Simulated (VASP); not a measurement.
# Na (Fm-3m) in VASP: further runs, part 2 of 2

VASP 6.6.1.

**5. Single point, r2SCAN+rVV10**

Input file POSCAR:

```
Na
1.0
    0.0000000000      1.6088717521      1.6088717521
    1.6088717521      0.0000000000      1.6088717521
    1.6088717521      1.6088717521      0.0000000000
Na
1
Direct
    0.0000000000      0.0000000000      0.0000000000
```

Input file INCAR.step1:

```
ALGO = Normal ; EDIFF = 1E-5
ENCUT = 550 ; GGA = PE
GGA_COMPAT = False ; ISMEAR = 0
LASPH = True ; LCHARG = False
LREAL = False ; LWAVE = True
NBANDS = 10 ; NELM = 120
PREC = Accurate ; SIGMA = 0.1
```

Input file INCAR.step2:

```
ALGO = Normal ; BPARAM = 11.95
CPARAM = 0.0093 ; EDIFF = 1E-6
ENCUT = 550 ; GGA_COMPAT = False
ISIF = 2 ; ISMEAR = 0
ISTART = 1 ; IVDW_NL = 2
LASPH = True ; LCHARG = False
LMIXTAU = True ; LREAL = False
LUSE_VDW = True ; LWAVE = False
METAGGA = R2SCAN ; NBANDS = 10
NELM = 120 ; PREC = Accurate
SIGMA = 0.1
```

Input file KPOINTS:

```
k-points
0
Gamma
  22 22 22
```

Potentials or basis: VASP PAW PBE potentials, release 64 (Na_pv).

Command:

```console
$ cat potpaw_PBE.64/Na_pv/POTCAR > POTCAR
$ cp INCAR.step1 INCAR
$ mpirun -np 1 vasp_std > vasp.out
$ cp INCAR.step2 INCAR
$ mpirun -np 1 vasp_std > vasp.out
```

OUTCAR:

```text
BPARAM = 11.95
   EDIFF = 1E-6
   ENCUT = 550
   ISIF = 2
   ISMEAR = 0
   ISTART = 1
   IVDW_NL = 2
   LASPH = True
   LREAL = False
   METAGGA = R2SCAN
   NELM = 120
   PREC = Accurate

 ion  position               nearest neighbor table
   1  0.000  0.000  0.000-

  LATTYP: Found a face centered cubic cell.
 ALAT       =     3.2177435042

  Lattice vectors:

 A1 = (   0.0000000000,   1.6088717521,   1.6088717521)
 A2 = (   1.6088717521,   0.0000000000,   1.6088717521)
 A3 = (   1.6088717521,   1.6088717521,   0.0000000000)

Analysis of symmetry for initial positions (statically):
=====================================================================
 Subroutine PRICEL returns:
 Original cell was already a primitive cell.

 Routine SETGRP: Setting up the symmetry group for a
 face centered cubic supercell.

 Subroutine GETGRP returns: Found 48 space group operations
 (whereof 48 operations were pure point group operations)
 out of a pool of 48 trial point group operations.

The static configuration has the point symmetry O_h .

Analysis of symmetry for dynamics (positions and initial velocities):
=====================================================================
 Subroutine PRICEL returns:
 Original cell was already a primitive cell.

 Routine SETGRP: Setting up the symmetry group for a
 face centered cubic supercell.

 Subroutine GETGRP returns: Found 48 space group operations
 (whereof 48 operations were pure point group operations)
 out of a pool of 48 trial point group operations.

The dynamic configuration has the point symmetry O_h .

 Subroutine INISYM returns: Found 48 space group operations
 (whereof 48 operations are pure point group operations),
 and found     1 'primitive' translations

----------------------------------------------------------------------------------------

                                     Primitive cell
[... 113 lines left out ...]
   LORBIT       =      0    0 simple, 1 ext, 2 COOP (PROOUT), +10 PAW based schemes
   METAGGA = R2SCAN    functional components
   LHFCALC =     F    Hartree Fock is set to
   AEXX    =    0.0000 exact exchange contribution
   IVDW_NL    =     2    kernel type
   BPARAM     =11.9500
   IVDW    =     0    specifies the selected vdW correction
   LEPSILON=     F    determine dielectric tensor
   LRPA    =     F    only Hartree local field effects (RPA)
 non-spin polarized calculation
 Gauss-broadening in eV      SIGMA  =   0.10
  energy-cutoff  :      550.00
  volume of cell :        8.33
 maximum number of plane-waves:       262
 NGX is ok and might be reduce to    18

 number of electron       6.9999996 magnetization

 Free energy of the ion-electron system (eV)
  ---------------------------------------------------
  ext. energy  EPLUGINS =         0.00000000
  ---------------------------------------------------
  free energy    TOTEN  =         1.82947559 eV

  energy without entropy =        1.83069839  energy(sigma->0) =        1.83008699

 E-fermi :  11.7856     XC(G=0): -13.2754

 val. band max:       11.7501418017   @ k =   0.4545   0.3182   0.0000
 cond. band min:      11.7907122726   @ k =  -0.2273   0.3182   0.0909
 fundamental gap:      0.0405704709
 Fermi energy:        11.7856048216

 k-point     1 :       0.0000    0.0000    0.0000
  band No.  band energies     occupation
      1     -16.8186      2.00000
      2     -16.8186      2.00000
      3     -16.8185      2.00000
      4       3.4508      2.00000
      5      34.2057      0.00000
      6      34.2057      0.00000
      7      34.2057      0.00000
      8      37.7527      0.00000
      9      39.1650      0.00000
     10      44.8294      0.00000
[... 287 lines left out ...]
 k-point    24 :      -0.4545    0.0455    0.0000
  band No.  band energies     occupation
      1     -19.2322      2.00000
      2     -17.0896      2.00000
      3     -17.0517      2.00000
      4      12.5287      0.00000
      5      14.7183      0.00000
      6      30.4195      0.00000
      7      31.6672      0.00000
      8      36.9020      0.00000
      9      39.0502      0.00000
     10      44.2935      0.00000

 [... further k-points ...]

------------------------ aborting loop because EDIFF is reached ----------------------------------------

  FORCE on cell =-STRESS in cart. coord.  units (eV):
  Direction    XX          YY          ZZ          XY          YZ          ZX
  --------------------------------------------------------------------------------------
  -------------------------------------------------------------------------------------
  Total       10.3777398     10.3777398     10.3777398      0.0000000      0.0000000      0.0000000
  in kB     1996.2691010   1996.2691010   1996.2691010      0.0000000      0.0000000      0.0000000
  external PRESSURE =    1996.2691010 kB  Pullay stress =       0.0000000 kB

 VOLUME and BASIS-vectors are now :
 -----------------------------------------------------------------------------
  energy-cutoff  :      550.00
  volume of cell :        8.33
      direct lattice vectors                 reciprocal lattice vectors
     0.000000000  1.608871752  1.608871752    -0.310776791  0.310776791  0.310776791
     1.608871752  0.000000000  1.608871752     0.310776791 -0.310776791  0.310776791
     1.608871752  1.608871752  0.000000000     0.310776791  0.310776791 -0.310776791

 POSITION                                       TOTAL-FORCE (eV/Angst)
 -----------------------------------------------------------------------------------
      0.00000      0.00000      0.00000         0.000000      0.000000      0.000000
 -----------------------------------------------------------------------------------
    total drift:                                0.000000      0.000000      0.000000

  FREE ENERGIE OF THE ION-ELECTRON SYSTEM (eV)
  ---------------------------------------------------
  free  energy   TOTEN  =         1.8294755868 eV

  energy  without entropy=        1.8306983937  energy(sigma->0) =        1.83008699
```

OUTCAR.step1:

```text
EDIFF = 1E-5
   ENCUT = 550
   GGA = PE
   ISMEAR = 0
   LASPH = True
   LREAL = False
[... 527 lines left out ...]

 POSITION                                       TOTAL-FORCE (eV/Angst)
 -----------------------------------------------------------------------------------
      0.00000      0.00000      0.00000         0.000000     -0.000000     -0.000000
 -----------------------------------------------------------------------------------
    total drift:                                0.000000     -0.000000     -0.000000

  FREE ENERGIE OF THE ION-ELECTRON SYSTEM (eV)
  ---------------------------------------------------
  free  energy   TOTEN  =         3.7946165495 eV

  energy  without entropy=        3.7959278442  energy(sigma->0) =        3.79527220
```

OSZICAR.step1:

```text
N       E                     dE             d eps       ncg     rms          rms(c)
DAV:   1     0.400962453257E+02    0.40096E+02   -0.42684E+03  6696   0.101E+03
DAV:   2     0.426569646163E+01   -0.35831E+02   -0.35310E+02  6926   0.205E+02
DAV:   3     0.376249040973E+01   -0.50321E+00   -0.50281E+00  8170   0.241E+01
DAV:   4     0.376182767430E+01   -0.66274E-03   -0.66271E-03  7936   0.794E-01
DAV:   5     0.376182674455E+01   -0.92974E-06   -0.93094E-06  7434   0.281E-02    0.117E+00
DAV:   6     0.378217107554E+01    0.20344E-01   -0.63701E-03  7470   0.150E+00    0.771E-01
DAV:   7     0.379412253900E+01    0.11951E-01   -0.47902E-03  7166   0.117E+00    0.679E-02
DAV:   8     0.379461828268E+01    0.49574E-03   -0.93905E-04  7230   0.578E-01    0.966E-03
DAV:   9     0.379461654950E+01   -0.17332E-05   -0.96008E-06  5208   0.561E-02
   1 F= 0.37946165E+01 E0= 0.37952722E+01  d E =-.131129E-02
```

Wall time 2 min (1 thread of Intel Xeon 8481C, shared host); peak memory 0.18 GiB.

Results:

```
Free energy            : 1.8295 eV
Pressure               : 199.6 GPa
Band gap on the k mesh : zero (an odd number of electrons rules out a gap without spin polarisation)
```

Caveat: the cell stands under pressure; the PAW data sets were made with another functional, which shifts forces and pressure a little.

**6. Single point, r2SCAN+rVV10**

POSCAR is that of step 5.

Input file INCAR.step1:

```
SYSTEM = Na
ALGO = Normal
EDIFF = 1E-5
ENCUT = 550
GGA = PE
GGA_COMPAT = .FALSE.
ISMEAR = 0
LASPH = .TRUE.
LCHARG = .FALSE.
LREAL = .FALSE.
LWAVE = .TRUE.
NBANDS = 10
NELM = 120
PREC = Accurate
SIGMA = 0.1
```

Input file INCAR.step2:

```
SYSTEM = Na
ALGO = Normal
BPARAM = 11.95
CPARAM = 0.0093
EDIFF = 1E-6
ENCUT = 550
GGA_COMPAT = .FALSE.
ISIF = 2
ISMEAR = 0
ISTART = 1
IVDW_NL = 2
LASPH = .TRUE.
LCHARG = .FALSE.
LMIXTAU = .TRUE.
LREAL = .FALSE.
LUSE_VDW = .TRUE.
LWAVE = .FALSE.
METAGGA = R2SCAN
NBANDS = 10
NELM = 120
PREC = Accurate
SIGMA = 0.1
```

Input file KPOINTS:

```
k-points
0
G
  22 22 22
  0 0 0
```

Potentials or basis: VASP PAW PBE potentials, release 64 (Na_pv).

Command:

```console
$ cat potpaw_PBE.64/Na_pv/POTCAR > POTCAR
$ cp INCAR.step1 INCAR
$ mpirun -np 1 vasp_std > vasp.out
$ cp INCAR.step2 INCAR
$ mpirun -np 1 vasp_std > vasp.out
```

It used 110 s of CPU time on 1 thread of Intel Xeon 8481C, on a shared host.

Results (log left out):

| Quantity | Value |
| --- | --- |
| Free energy | 1.8295 eV |
| Pressure | 199.6 GPa |
| Band gap on the k mesh | zero (an odd number of electrons rules out a gap without spin polarisation) |

Levels at points of the mesh, in eV from the Fermi level:
```
           k point  band 1  band 2  band 3  band 4  band 5  band 6  band 7  band 8
(0.00, 0.00, 0.00)  -28.60  -28.60  -28.60   -8.33   22.42   22.42   22.42   25.97
(0.50, 0.00, 0.00)  -31.06  -28.84  -28.84    1.31    2.22   19.80   19.80   23.85
(0.50, 0.50, 0.00)  -30.76  -29.32  -29.32    1.74    5.60    9.22   20.00   20.00
```

Caveat: the cell stands under pressure; the PAW data sets were made with another functional, which shifts forces and pressure a little.

**7. Summary**

```tsv
cell	k mesh	gap on the mesh (eV)	pressure (GPa)
a = 2.275 Å, angles 60.0°, 1 atom	14 × 14 × 14	none	199.8
a = 2.423 Å, angles 60.0°, 1 atom	22 × 22 × 22	none	119.3
a = 2.083 Å, angles 60.0°, 1 atom	22 × 22 × 22	none	398.7
a = 2.275 Å, angles 60.0°, 1 atom	22 × 22 × 22	none	199.6
```

Alike in all rows: task single point; level r2SCAN+rVV10; potentials or basis VASP PAW PBE potentials, release 64 (Na_pv); no spin polarisation; cutoff (eV) 550; smearing gaussian 0.1 eV.

Caveats: the cell stands under pressure; the PAW data sets were made with another functional, which shifts forces and pressure a little; atoms lie so close that the PAW spheres overlap strongly, which falsifies energies and pressures (at least some runs).

Absolute energies hang on the potentials; compare differences alone.

The gap in the log of VASP goes by the Fermi energy; the results here count the filled bands.